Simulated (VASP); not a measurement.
# InAs (F-43m) in VASP: a series of runs

The runs below take InAs through single point, with PBE.

Program: VASP 6.6.1. These are calculated values, not measurements. Logs are shortened: lines on timing, memory, paths and dates and some standing lists are left out, and cuts for length are marked.

## 1. The cell of the first run

Symmetry: F-43m, No. 216, cubic system. Conventional cell: a = 6.036 Å, b = 6.036 Å, c = 6.036 Å, α = 90.00°, β = 90.00°, γ = 90.00°. In (site symmetry -43m) has 4 As at 2.61 Å within 3.4 Å. As (site symmetry -43m) has 4 In at 2.61 Å within 3.4 Å.

## 2. Single point, PBE

The input, INCAR:

```
PREC     = Accurate       # precision mode
ENCUT    = 500            # plane-wave cutoff, eV
EDIFF    = 1E-6           # SCF threshold, eV
ISMEAR   = 0              # smearing method
SIGMA    = 0.1            # smearing width, eV
LREAL    = False          # projectors in reciprocal space
LASPH    = True           # aspherical terms in the spheres
NELM     = 120            # most SCF steps
ALGO     = Normal         # electronic algorithm
ISIF     = 2              # what is computed and relaxed
LWAVE    = False          # write WAVECAR
LCHARG   = False          # write CHGCAR
GGA      = PE             # functional
NBANDS   = 16             # bands
GGA_COMPAT= False
```

The input, KPOINTS:

```
Automatic mesh
0
Gamma
  16 16 16
```

The input, POSCAR:

```
InAs
1.0
    0.0000000000      3.0180000000      3.0180000000
    3.0180000000      0.0000000000      3.0180000000
    3.0180000000      3.0180000000      0.0000000000
In As
1 1
Direct
    0.0000000000      0.0000000000      0.0000000000
    0.2500000000      0.2500000000      0.2500000000
```

Potentials or basis: VASP PAW PBE potentials, release 64 (In_d, As).

The run is started by

```bash
$ cat potpaw_PBE.64/In_d/POTCAR potpaw_PBE.64/As/POTCAR > POTCAR
$ mpirun -np 1 vasp_std > vasp.out
```

OUTCAR:

```text
PREC = Accurate
   ENCUT = 500
   EDIFF = 1E-6
   ISMEAR = 0
   LREAL = False
   LASPH = True
   NELM = 120
   ISIF = 2
   GGA = PE

 ion  position               nearest neighbor table
   1  0.000  0.000  0.000-   2 2.61   2 2.61   2 2.61   2 2.61
   2  0.250  0.250  0.250-   1 2.61   1 2.61   1 2.61   1 2.61

  LATTYP: Found a face centered cubic cell.
 ALAT       =     6.0360000000

  Lattice vectors:

 A1 = (   0.0000000000,   3.0180000000,   3.0180000000)
 A2 = (   3.0180000000,   0.0000000000,   3.0180000000)
 A3 = (   3.0180000000,   3.0180000000,   0.0000000000)

Analysis of symmetry for initial positions (statically):
=====================================================================
 Subroutine PRICEL returns:
 Original cell was already a primitive cell.

 Routine SETGRP: Setting up the symmetry group for a
 face centered cubic supercell.

 Subroutine GETGRP returns: Found 24 space group operations
 (whereof 24 operations were pure point group operations)
 out of a pool of 48 trial point group operations.

The static configuration has the point symmetry T_d .

Analysis of symmetry for dynamics (positions and initial velocities):
=====================================================================
 Subroutine PRICEL returns:
 Original cell was already a primitive cell.

 Routine SETGRP: Setting up the symmetry group for a
 face centered cubic supercell.

 Subroutine GETGRP returns: Found 24 space group operations
 (whereof 24 operations were pure point group operations)
 out of a pool of 48 trial point group operations.

The dynamic configuration has the point symmetry T_d .

 Subroutine INISYM returns: Found 24 space group operations
 (whereof 24 operations are pure point group operations),
 and found     1 'primitive' translations

----------------------------------------------------------------------------------------

                                     Primitive cell

  volume of cell :      54.9778

  direct lattice vectors                    reciprocal lattice vectors
     0.000000000  3.018000000  3.018000000    -0.165672631  0.165672631  0.165672631
     3.018000000  0.000000000  3.018000000     0.165672631 -0.165672631  0.165672631
     3.018000000  3.018000000  0.000000000     0.165672631  0.165672631 -0.165672631

  length of vectors
     4.268096531  4.268096531  4.268096531     0.286953414  0.286953414  0.286953414

  position of ions in fractional coordinates (direct lattice)
[... 78 lines left out ...]
   NELM   =    120;   NELMIN=  2; NELMDL= -5     # of ELM steps
   EDIFF  = 0.1E-05   stopping-criterion for ELM
   LREAL  =      F    real-space projection
   EDIFFG = 0.1E-04   stopping-criterion for IOM
   NSW    =      0    number of steps for IOM
   IBRION =     -1    ionic relax: 0-MD 1-quasi-New 2-CG
   NFREE  =      0    steps in history (QN), initial steepest desc. (CG)
   ISIF   =      2    stress and relaxation
   ISYM   =      2    0-nonsym 1-usesym 2-fastsym
   POTIM  = 0.5000    time-step for ionic-motion
   TEBEG  =    0.0;   TEEND  =   0.0 temperature during run
   PSTRESS=    0.0 pullay stress
   NELECT =      18.0000    total number of electrons
   NUPDOWN=      -1.0000    fix difference up-down
   EMIN   =  10.00;   EMAX   =-10.00  energy-range for DOS
   EFERMI =   0.00;   METHOD = LEGACY
   ISMEAR =     0;   SIGMA  =   0.10  broadening in eV -4-tet -1-fermi 0-gaus
   EFERMI_NEDOS =   21; number of points for ismear=-14 and -15
   IALGO  =     38    algorithm
   IMIX   =      4    mixing-type and parameters
     AMIX     =   0.40;   BMIX     =  1.00
     AMIX_MAG =   1.60;   BMIX_MAG =  1.00
  volume/ion in A,a.u.               =      27.49       185.50
  Fermi-wavevector in a.u.,A,eV,Ry     =   1.128331  2.132236 17.321990  1.273130
  Thomas-Fermi vector in A             =   2.265020
   LORBIT       =      0    0 simple, 1 ext, 2 COOP (PROOUT), +10 PAW based schemes
   GGA     = PE    functional components
   LHFCALC =     F    Hartree Fock is set to
   AEXX    =    0.0000 exact exchange contribution
   IVDW    =     0    specifies the selected vdW correction
   LEPSILON=     F    determine dielectric tensor
   LRPA    =     F    only Hartree local field effects (RPA)
 non-spin polarized calculation
 Gauss-broadening in eV      SIGMA  =   0.10
  energy-cutoff  :      500.00
  volume of cell :       54.98
 maximum number of plane-waves:      1411
   NGX = 15   NGY = 15   NGZ = 15

 number of electron      17.9999991 magnetization

 Free energy of the ion-electron system (eV)
  ---------------------------------------------------
  ext. energy  EPLUGINS =         0.00000000
  ---------------------------------------------------
  free energy    TOTEN  =        -7.66545998 eV

  energy without entropy =       -7.66538559  energy(sigma->0) =       -7.66542278

 E-fermi :   4.6482     XC(G=0):  -9.1177

 val. band max:        4.5621521117   @ k =   0.0000   0.0000   0.0000
 cond. band min:       5.2088818608   @ k =   0.0625   0.0000   0.0000
 fundamental gap:      0.6467297491
 Fermi energy:         4.6482129086

 k-point     1 :       0.0000    0.0000    0.0000
  band No.  band energies     occupation
      1      -9.8399      2.00000
      2      -9.8399      2.00000
      3      -9.8399      2.00000
      4      -9.7118      2.00000
      5      -9.7118      2.00000
      6      -7.3346      2.00000
[... 433 lines left out ...]
      3      -9.8342      2.00000
      4      -9.7129      2.00000
      5      -9.7110      2.00000
      6      -7.2251      2.00000
[... 8 lines left out ...]
     15      13.2719      0.00000
     16      13.6802      0.00000

 [... further k-points ...]

------------------------ aborting loop because EDIFF is reached ----------------------------------------

  FORCE on cell =-STRESS in cart. coord.  units (eV):
  Direction    XX          YY          ZZ          XY          YZ          ZX
  --------------------------------------------------------------------------------------
  -------------------------------------------------------------------------------------
  Total        1.4882075      1.4882075      1.4882075      0.0000000      0.0000000      0.0000000
  in kB       43.3696966     43.3696966     43.3696966      0.0000000      0.0000000      0.0000000
  external PRESSURE =      43.3696966 kB  Pullay stress =       0.0000000 kB

 VOLUME and BASIS-vectors are now :
 -----------------------------------------------------------------------------
  energy-cutoff  :      500.00
  volume of cell :       54.98
      direct lattice vectors                 reciprocal lattice vectors
     0.000000000  3.018000000  3.018000000    -0.165672631  0.165672631  0.165672631
     3.018000000  0.000000000  3.018000000     0.165672631 -0.165672631  0.165672631
     3.018000000  3.018000000  0.000000000     0.165672631  0.165672631 -0.165672631

 POSITION                                       TOTAL-FORCE (eV/Angst)
 -----------------------------------------------------------------------------------
      0.00000      0.00000      0.00000        -0.000000     -0.000000     -0.000000
      1.50900      1.50900      1.50900         0.000000      0.000000      0.000000
 -----------------------------------------------------------------------------------
    total drift:                               -0.000000     -0.000000     -0.000000

  FREE ENERGIE OF THE ION-ELECTRON SYSTEM (eV)
  ---------------------------------------------------
  free  energy   TOTEN  =        -7.6654599818 eV

  energy  without entropy=       -7.6653855878  energy(sigma->0) =       -7.66542278
```

OSZICAR:

```text
N       E                     dE             d eps       ncg     rms          rms(c)
DAV:   1     0.111902853899E+03    0.11190E+03   -0.81379E+03  4664   0.119E+03
DAV:   2    -0.456453924091E+00   -0.11236E+03   -0.10792E+03  5152   0.289E+02
DAV:   3    -0.775516117950E+01   -0.72987E+01   -0.72668E+01  6112   0.736E+01
DAV:   4    -0.793460251910E+01   -0.17944E+00   -0.17941E+00  5696   0.129E+01
DAV:   5    -0.794300486905E+01   -0.84023E-02   -0.84022E-02  6976   0.236E+00    0.460E+00
DAV:   6    -0.768933383609E+01    0.25367E+00   -0.37361E-01  7336   0.104E+01    0.256E+00
DAV:   7    -0.766360305856E+01    0.25731E-01   -0.11779E-01  6448   0.308E+00    0.729E-01
DAV:   8    -0.766465305118E+01   -0.10500E-02   -0.13934E-02  5872   0.134E+00    0.202E-01
DAV:   9    -0.766523875965E+01   -0.58571E-03   -0.98039E-04  5904   0.264E-01    0.118E-01
DAV:  10    -0.766541200516E+01   -0.17325E-03   -0.21289E-04  6024   0.212E-01    0.638E-02
DAV:  11    -0.766545995236E+01   -0.47947E-04   -0.11125E-04  5600   0.124E-01    0.388E-02
DAV:  12    -0.766545998183E+01   -0.29470E-07   -0.66784E-06  5704   0.320E-02
   1 F= -.76654600E+01 E0= -.76654228E+01  d E =-.743941E-04
```

stdout:

```text
POSCAR found type information on POSCAR InAs
 POSCAR found :  2 types and       2 ions
 scaLAPACK will be used
 LDA part: xc-table for (Slater+PW92), standard interpolation
 POSCAR, INCAR and KPOINTS ok, starting setup
 FFT: planning ... GRIDC
 FFT: planning ... GRID_SOFT
 FFT: planning ... GRID
 WAVECAR not read
 entering main loop
```

Wall time 96 s (1 thread of Intel Xeon 8481C, shared host); peak memory 0.27 GiB.

What came out:

```yaml
Free_energy: -7.6655 eV
Pressure: 4.3 GPa
Band_gap_on_the_k_mesh: zero (filled and empty bands touch)
```

Caveat: the cell stands under pressure; semilocal functionals underestimate gaps, and a narrow one can read as zero; spin-orbit coupling is left out, which moves the levels of the heavy elements.

## 3. Single point, PBE

The input, INCAR:

```
SYSTEM = InAs
PREC = Accurate
ENCUT = 500
EDIFF = 1E-6
ISMEAR = 0
SIGMA = 0.1
LREAL = .False.
LASPH = .True.
NELM = 120
ALGO = Normal
ISIF = 2
LWAVE = .False.
LCHARG = .False.
GGA = PE
NBANDS = 16
GGA_COMPAT = .False.
```

The input, KPOINTS:

```
Automatic mesh
0
Gamma
  10 10 10
  0 0 0
```

POSCAR is that of step 2.

Potentials or basis: VASP PAW PBE potentials, release 64 (In_d, As).

The run is started by

```bash
$ cat potpaw_PBE.64/In_d/POTCAR potpaw_PBE.64/As/POTCAR > POTCAR
$ mpirun -np 1 vasp_std > vasp.out
```

OUTCAR:

```text
SYSTEM = InAs
   PREC = Accurate
   ENCUT = 500
   EDIFF = 1E-6
   ISMEAR = 0
   LREAL = .False.
   LASPH = .True.
   NELM = 120
   ISIF = 2
   GGA = PE

 ion  position               nearest neighbor table
   1  0.000  0.000  0.000-   2 2.61   2 2.61   2 2.61   2 2.61
   2  0.250  0.250  0.250-   1 2.61   1 2.61   1 2.61   1 2.61

  LATTYP: Found a face centered cubic cell.
 ALAT       =     6.0360000000

  Lattice vectors:

 A1 = (   0.0000000000,   3.0180000000,   3.0180000000)
[... 641 lines left out ...]

------------------------ aborting loop because EDIFF is reached ----------------------------------------

  FORCE on cell =-STRESS in cart. coord.  units (eV):
  Direction    XX          YY          ZZ          XY          YZ          ZX
  --------------------------------------------------------------------------------------
  -------------------------------------------------------------------------------------
  Total        1.4909085      1.4909085      1.4909085      0.0000000      0.0000000      0.0000000
  in kB       43.4484077     43.4484077     43.4484077      0.0000000      0.0000000      0.0000000
  external PRESSURE =      43.4484077 kB  Pullay stress =       0.0000000 kB

 VOLUME and BASIS-vectors are now :
 -----------------------------------------------------------------------------
  energy-cutoff  :      500.00
  volume of cell :       54.98
      direct lattice vectors                 reciprocal lattice vectors
     0.000000000  3.018000000  3.018000000    -0.165672631  0.165672631  0.165672631
     3.018000000  0.000000000  3.018000000     0.165672631 -0.165672631  0.165672631
     3.018000000  3.018000000  0.000000000     0.165672631  0.165672631 -0.165672631

 POSITION                                       TOTAL-FORCE (eV/Angst)
 -----------------------------------------------------------------------------------
      0.00000      0.00000      0.00000        -0.000000     -0.000000      0.000000
      1.50900      1.50900      1.50900         0.000000      0.000000     -0.000000
 -----------------------------------------------------------------------------------
    total drift:                               -0.000000     -0.000000     -0.000000

  FREE ENERGIE OF THE ION-ELECTRON SYSTEM (eV)
  ---------------------------------------------------
  free  energy   TOTEN  =        -7.6644395378 eV

  energy  without entropy=       -7.6642316233  energy(sigma->0) =       -7.66433558
```

OSZICAR:

```text
N       E                     dE             d eps       ncg     rms          rms(c)
DAV:   1     0.112248924367E+03    0.11225E+03   -0.80409E+03  1512   0.117E+03
DAV:   2    -0.215485363290E+00   -0.11246E+03   -0.10712E+03  1632   0.289E+02
DAV:   3    -0.774801273737E+01   -0.75325E+01   -0.75015E+01  1976   0.751E+01
DAV:   4    -0.793343528375E+01   -0.18542E+00   -0.18538E+00  1840   0.130E+01
DAV:   5    -0.794219628070E+01   -0.87610E-02   -0.87609E-02  2272   0.243E+00    0.462E+00
DAV:   6    -0.768826658602E+01    0.25393E+00   -0.37548E-01  2352   0.104E+01    0.256E+00
DAV:   7    -0.766257977178E+01    0.25687E-01   -0.11867E-01  2104   0.307E+00    0.729E-01
DAV:   8    -0.766363279581E+01   -0.10530E-02   -0.13967E-02  1896   0.134E+00    0.205E-01
DAV:   9    -0.766421438472E+01   -0.58159E-03   -0.97336E-04  1880   0.263E-01    0.122E-01
DAV:  10    -0.766439131185E+01   -0.17693E-03   -0.21681E-04  1888   0.214E-01    0.650E-02
DAV:  11    -0.766443951999E+01   -0.48208E-04   -0.11336E-04  1776   0.126E-01    0.395E-02
DAV:  12    -0.766443953782E+01   -0.17831E-07   -0.67873E-06  1800   0.326E-02
   1 F= -.76644395E+01 E0= -.76643356E+01  d E =-.207915E-03
```

stdout:

```text
POSCAR found type information on POSCAR InAs
 POSCAR found :  2 types and       2 ions
 scaLAPACK will be used
 LDA part: xc-table for (Slater+PW92), standard interpolation
 POSCAR, INCAR and KPOINTS ok, starting setup
 FFT: planning ... GRIDC
 FFT: planning ... GRID_SOFT
 FFT: planning ... GRID
 WAVECAR not read
 entering main loop
```

It took 43 s on 1 thread of Intel Xeon 8481C, shared host; peak memory 0.19 GiB.

Results:

| Property | Result |
| --- | --- |
| Free energy | -7.6644 eV |
| Pressure | 4.3 GPa |
| Band gap on the k mesh | zero (filled and empty bands touch) |

Caveat: the cell stands under pressure; semilocal functionals underestimate gaps, and a narrow one can read as zero; spin-orbit coupling is left out, which moves the levels of the heavy elements.

The gap in the log of VASP goes by the Fermi energy; the results here count the filled bands.